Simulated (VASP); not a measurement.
# TaC2 (P-3m1) in VASP: relaxation of cell and atoms with PBE

Aim: the relaxation of cell and atoms of TaC2 with PBE.

Everything below comes from runs of VASP 6.6.1. Logs are shortened: lines on timing, memory, paths and dates and some standing lists are left out, and cuts for length are marked.

## Step 1: The cell of the first run

It takes space group P-3m1 (No. 164, trigonal). Conventional cell: a = 3.224 Å, b = 3.224 Å, c = 5.471 Å, α = 90.00°, β = 90.00°, γ = 120.00°. Within 2.8 Å of Ta (site symmetry -3m) lie 6 C at 2.15 Å. C (site symmetry 3m) has 3 Ta at 2.15 Å and 3 C at 2.84 Å within 2.9 Å.

The cell was generated, and may not be a known phase.

## Step 2: Relaxation of cell and atoms, PBE

File INCAR:

```
SYSTEM = TaC2
ALGO = Normal
EDIFF = 1E-7
EDIFFG = -0.01
ENCUT = 600
GGA = PE
IBRION = 2
ISIF = 3
ISMEAR = 0
LASPH = .True.
LCHARG = .False.
LREAL = .False.
LWAVE = .False.
NELM = 80
NSW = 100
PREC = Accurate
SIGMA = 0.1
```

File KPOINTS:

```
k-points
0
Gamma
  18 18 8
  0 0 0
```

File POSCAR:

```
TaC2
1.0
    3.2239080055      0.0000000000      0.0000000000
   -1.6119540028      2.7919862322      0.0000000000
    0.0000000000      0.0000000000      5.4706933198
Ta C
1 2
Direct
    0.0000000000      0.0000000000      0.0000000000
    0.3333333333      0.6666666667      0.1960726087
    0.6666666667      0.3333333333      0.8039273913
```

Potentials or basis: VASP PAW PBE potentials, release 64 (Ta_pv, C).

The run is started by

```
$ cat potpaw_PBE.64/Ta_pv/POTCAR potpaw_PBE.64/C/POTCAR > POTCAR
$ mpirun -np 1 vasp_std > vasp.out
```

OUTCAR:

```text
SYSTEM = TaC2
   EDIFF = 1E-7
   EDIFFG = -0.01
   ENCUT = 600
   GGA = PE
   IBRION = 2
   ISIF = 3
   ISMEAR = 0
   LASPH = .True.
   LREAL = .False.
   NELM = 80
   NSW = 100
   PREC = Accurate

 ion  position               nearest neighbor table
   1  0.000  0.000  0.000-   2 2.15   3 2.15   3 2.15   2 2.15   3 2.15   2 2.15
   2  0.333  0.667  0.196-   1 2.15   1 2.15   1 2.15
   3  0.667  0.333  0.804-   1 2.15   1 2.15   1 2.15

  LATTYP: Found a hexagonal cell.
 ALAT       =     3.2239080055
 C/A-ratio  =     1.6969135938

  Lattice vectors:

 A1 = (   3.2239080055,   0.0000000000,   0.0000000000)
 A2 = (  -1.6119540028,   2.7919862322,   0.0000000000)
 A3 = (   0.0000000000,   0.0000000000,   5.4706933198)

Analysis of symmetry for initial positions (statically):
=====================================================================
 Subroutine PRICEL returns:
 Original cell was already a primitive cell.

 Routine SETGRP: Setting up the symmetry group for a
 hexagonal supercell.

 Subroutine GETGRP returns: Found 12 space group operations
 (whereof 12 operations were pure point group operations)
 out of a pool of 24 trial point group operations.

The static configuration has the point symmetry D_3d.

Analysis of symmetry for dynamics (positions and initial velocities):
=====================================================================
 Subroutine PRICEL returns:
 Original cell was already a primitive cell.

 Routine SETGRP: Setting up the symmetry group for a
 hexagonal supercell.

 Subroutine GETGRP returns: Found 12 space group operations
 (whereof 12 operations were pure point group operations)
 out of a pool of 24 trial point group operations.

The dynamic configuration has the point symmetry D_3d.

 Subroutine INISYM returns: Found 12 space group operations
 (whereof 12 operations are pure point group operations),
 and found     1 'primitive' translations

----------------------------------------------------------------------------------------

                                     Primitive cell

  volume of cell :      49.2423

  direct lattice vectors                    reciprocal lattice vectors
     3.223908005  0.000000000  0.000000000     0.310182548  0.179083978  0.000000000
    -1.611954003  2.791986232  0.000000000     0.000000000  0.358167955  0.000000000
     0.000000000  0.000000000  5.470693320     0.000000000  0.000000000  0.182792188

  length of vectors
     3.223908005  3.223908006  5.470693320     0.358167955  0.358167955  0.182792188

  position of ions in fractional coordinates (direct lattice)
     0.000000000  0.000000000  0.000000000
     0.333333333  0.666666667  0.196072609
     0.666666667  0.333333333  0.803927391

  ion indices of the primitive-cell ions
   primitive index   ion index
                 1           1
                 2           2
                 3           3

----------------------------------------------------------------------------------------

 KPOINTS: k-points

Automatic generation of k-mesh.
 Grid dimensions read from file:
 generate k-points for:   18   18    8

 Generating k-lattice:

  Cartesian coordinates                     Fractional coordinates (reciprocal lattice)
     0.017232364  0.009949110  0.000000000     0.055555556 -0.000000000  0.000000000
     0.000000000  0.019898220  0.000000000     0.000000000  0.055555556  0.000000000
     0.000000000  0.000000000  0.022849023     0.000000000  0.000000000  0.125000000

  Length of vectors
     0.019898220  0.019898220  0.022849023

  Shift w.r.t. Gamma in fractional coordinates (k-lattice)
     0.000000000  0.000000000  0.000000000

 Subroutine IBZKPT returns following result:
 ===========================================

 Found    266 irreducible k-points:

 Following reciprocal coordinates:
            Coordinates               Weight
  0.000000  0.000000  0.000000      1.000000
  0.055556  0.000000  0.000000      6.000000
  0.111111  0.000000  0.000000      6.000000
  0.166667  0.000000  0.000000      6.000000
  0.222222  0.000000  0.000000      6.000000
  0.277778 -0.000000  0.000000      6.000000
[... 16 lines left out ...]
  0.333333  0.111111  0.000000     12.000000
  0.388889  0.111111  0.000000     12.000000
 [... further k-points ...]
   k-points           NKPTS =    266   k-points in BZ     NKDIM =    266   number of bands    NBANDS=     13
   number of dos      NEDOS =    301   number of ions     NIONS =      3
   total plane-waves  NPLWV =  37632
   dimension x,y,z NGX =    28 NGY =   28 NGZ =   48
   dimension x,y,z NGXF=    56 NGYF=   56 NGZF=   96
   ions per type =               1   2
   NGX,Y,Z   is equivalent  to a cutoff of  14.44, 14.44, 14.59 a.u.
   NGXF,Y,Z  is equivalent  to a cutoff of  28.88, 28.88, 29.17 a.u.
 SYSTEM =  TaC2
   PREC   = accura    normal or accurate (medium, high low for compatibility)
   ISTART =      0    job   : 0-new  1-cont  2-samecut
   ICHARG =      2    charge: 1-file 2-atom 10-const
   ISPIN  =      1    spin polarized calculation?
   LNONCOLLINEAR =      F non collinear calculations
   LSORBIT =      F    spin-orbit coupling
   LASPH  =      T    aspherical Exc in radial PAW
   ENCUT  =  600.0 eV  44.10 Ry    6.64 a.u.   6.44  6.44 10.93*2*pi/ulx,y,z
   NELM   =     80;   NELMIN=  2; NELMDL= -5     # of ELM steps
   EDIFF  = 0.1E-06   stopping-criterion for ELM
   LREAL  =      F    real-space projection
   EDIFFG = -.1E-01   stopping-criterion for IOM
   NSW    =    100    number of steps for IOM
   IBRION =      2    ionic relax: 0-MD 1-quasi-New 2-CG
   NFREE  =      1    steps in history (QN), initial steepest desc. (CG)
   ISIF   =      3    stress and relaxation
   ISYM   =      2    0-nonsym 1-usesym 2-fastsym
   POTIM  = 0.5000    time-step for ionic-motion
   TEBEG  =    0.0;   TEEND  =   0.0 temperature during run
   PSTRESS=    0.0 pullay stress
   NELECT =      19.0000    total number of electrons
   NUPDOWN=      -1.0000    fix difference up-down
   EMIN   =  10.00;   EMAX   =-10.00  energy-range for DOS
   EFERMI =   0.00;   METHOD = LEGACY
   ISMEAR =     0;   SIGMA  =   0.10  broadening in eV -4-tet -1-fermi 0-gaus
   EFERMI_NEDOS =   21; number of points for ismear=-14 and -15
   IALGO  =     38    algorithm
   IMIX   =      4    mixing-type and parameters
     AMIX     =   0.40;   BMIX     =  1.00
     AMIX_MAG =   1.60;   BMIX_MAG =  1.00
  volume/ion in A,a.u.               =      16.41       110.77
  Fermi-wavevector in a.u.,A,eV,Ry     =   1.191827  2.252227 19.326422  1.420452
  Thomas-Fermi vector in A             =   2.327880
   LORBIT       =      0    0 simple, 1 ext, 2 COOP (PROOUT), +10 PAW based schemes
   GGA     = PE    functional components
   LHFCALC =     F    Hartree Fock is set to
   AEXX    =    0.0000 exact exchange contribution
   IVDW    =     0    specifies the selected vdW correction
   LEPSILON=     F    determine dielectric tensor
   LRPA    =     F    only Hartree local field effects (RPA)
 conjugate gradient relaxation of ions
 non-spin polarized calculation
 Gauss-broadening in eV      SIGMA  =   0.10
  energy-cutoff  :      600.00
  volume of cell :       49.24
 maximum number of plane-waves:      1663
 NGX is ok and might be reduce to    28

--------------------------------------- Ionic step        1  -------------------------------------------

 number of electron      18.9999999 magnetization

 Free energy of the ion-electron system (eV)
  ---------------------------------------------------
  ext. energy  EPLUGINS =         0.00000000
  ---------------------------------------------------
  free energy    TOTEN  =       -25.40873755 eV

  energy without entropy =      -25.39882735  energy(sigma->0) =      -25.40378245

------------------------ aborting loop because EDIFF is reached ----------------------------------------

  FORCE on cell =-STRESS in cart. coord.  units (eV):
  Direction    XX          YY          ZZ          XY          YZ          ZX
  --------------------------------------------------------------------------------------
  -------------------------------------------------------------------------------------
  Total        0.2496325      0.2496325      0.0249102     -0.0000000      0.0000000      0.0000000
  in kB        8.1221945      8.1221945      0.8104921     -0.0000000      0.0000000      0.0000000
  external PRESSURE =       5.6849604 kB  Pullay stress =       0.0000000 kB
[... 133 lines left out ...]
  energy  without entropy=      -25.3992928747  energy(sigma->0) =      -25.40431520

--------------------------------------- Ionic step        5  -------------------------------------------

 number of electron      19.0000000 magnetization

 Free energy of the ion-electron system (eV)
  ---------------------------------------------------
  ext. energy  EPLUGINS =         0.00000000
  ---------------------------------------------------
  free energy    TOTEN  =       -25.40936368 eV

  energy without entropy =      -25.39926459  energy(sigma->0) =      -25.40431414

 E-fermi :   1.3818     XC(G=0):  -9.6577

 val. band max:        1.3812466144   @ k =   0.4444   0.1111   0.1250
 cond. band min:       1.3850681949   @ k =   0.3333   0.0556   0.3750
 fundamental gap:      0.0038215805
 Fermi energy:         1.3817747386

 k-point     1 :       0.0000    0.0000    0.0000
  band No.  band energies     occupation
      1     -32.4277      2.00000
      2     -32.2973      2.00000
      3     -32.2973      2.00000
      4     -10.6886      2.00000
      5      -6.5382      2.00000
      6      -2.3344      2.00000
      7      -2.0001      2.00000
      8      -2.0001      2.00000
      9       2.7393      0.00000
     10       3.2768      0.00000
     11       3.2768      0.00000
     12       3.7681      0.00000
     13       3.7681      0.00000
[... 353 lines left out ...]
 k-point    24 :       0.3889    0.1111    0.0000
  band No.  band energies     occupation
      1     -32.7360      2.00000
      2     -32.4368      2.00000
      3     -32.3525      2.00000
      4      -8.4662      2.00000
      5      -7.1600      2.00000
      6      -2.9487      2.00000
      7      -1.1741      2.00000
      8      -0.0734      2.00000
      9       0.4051      2.00000
     10       1.2486      1.94034
     11       2.0349      0.00000
     12       4.8232      0.00000
     13       5.7765      0.00000

 [... further k-points ...]

------------------------ aborting loop because EDIFF is reached ----------------------------------------

  FORCE on cell =-STRESS in cart. coord.  units (eV):
  Direction    XX          YY          ZZ          XY          YZ          ZX
  --------------------------------------------------------------------------------------
  -------------------------------------------------------------------------------------
  Total        0.0036405      0.0036405      0.0050780     -0.0000000     -0.0000000      0.0000000
  in kB        0.1180091      0.1180091      0.1646065     -0.0000000     -0.0000000      0.0000000
  external PRESSURE =       0.1335416 kB  Pullay stress =       0.0000000 kB
[... 18 lines left out ...]
  FREE ENERGIE OF THE ION-ELECTRON SYSTEM (eV)
  ---------------------------------------------------
  free  energy   TOTEN  =       -25.4093636845 eV

  energy  without entropy=      -25.3992645875  energy(sigma->0) =      -25.40431414

 reached required accuracy - stopping structural energy minimisation
```

Wall time 16 min (1 thread of Intel Xeon 8259CL, shared host); peak memory 0.37 GiB.

What came out:

| Quantity | Value |
| --- | --- |
| Free energy | -25.4094 eV |
| Relaxed volume | 16.48 Å³/atom |
| Relaxed cell | a = 3.232 Å, b = 3.232 Å, c = 5.462 Å, α = 90.00°, β = 90.00°, γ = 120.00° |
| Space group after relaxing (to 0.1 Å) | P-3m1 (No. 164) |
| Energy gained by relaxing | 0.2 meV/atom |
| Ionic steps | 5 |
| Pressure after relaxing | 0.0 GPa |
| Band gap on the k mesh | zero (an odd number of electrons rules out a gap without spin polarisation) |

The path:
```tsv
step	energy change (eV)	largest force (eV/Å)	pressure (GPa)	volume (Å³)
1	0.0000	0.0077	0.57	49.24
2	0.0004	0.1101	-0.92	49.66
3	-0.0004	0.0425	-0.07	49.42
4	-0.0006	0.0156	-0.01	49.42
5	-0.0006	0.0017	0.01	49.43
```

Final structure:
```
Ta C
1.0
     3.23248    0.00000    0.00000
    -1.61624    2.79941    0.00000
     0.00000    0.00000    5.46199
Ta C
1 2
Cartesian
  -1.6162 2.7994 0.0000
  0.0000 1.8663 1.0684
  1.6162 0.9331 4.3936
```

Levels at points of the mesh, in eV from the Fermi level:
| k point | band 6 | band 7 | band 8 | band 9 | band 10 | band 11 | band 12 | band 13 |
| --- | --- | --- | --- | --- | --- | --- | --- | --- |
| (0.00, 0.00, 0.00) | -3.72 | -3.38 | -3.38 | 1.36 | 1.90 | 1.90 | 2.39 | 2.39 |
| (0.50, 0.00, 0.00) | -4.68 | -2.23 | -1.33 | -1.22 | 0.45 | 0.46 | 3.34 | 4.34 |
| (0.00, 0.00, 0.50) | -3.38 | -3.38 | -2.89 | 0.17 | 1.86 | 1.86 | 2.37 | 2.37 |
| (0.50, 0.00, 0.50) | -4.79 | -2.27 | -1.59 | -1.08 | 0.53 | 1.14 | 3.02 | 4.33 |

Caveat: spin-orbit coupling is left out, which moves the levels of the heavy elements; an odd number of electrons without spin polarisation forces a metal; a magnetic or distorted state may lie lower.
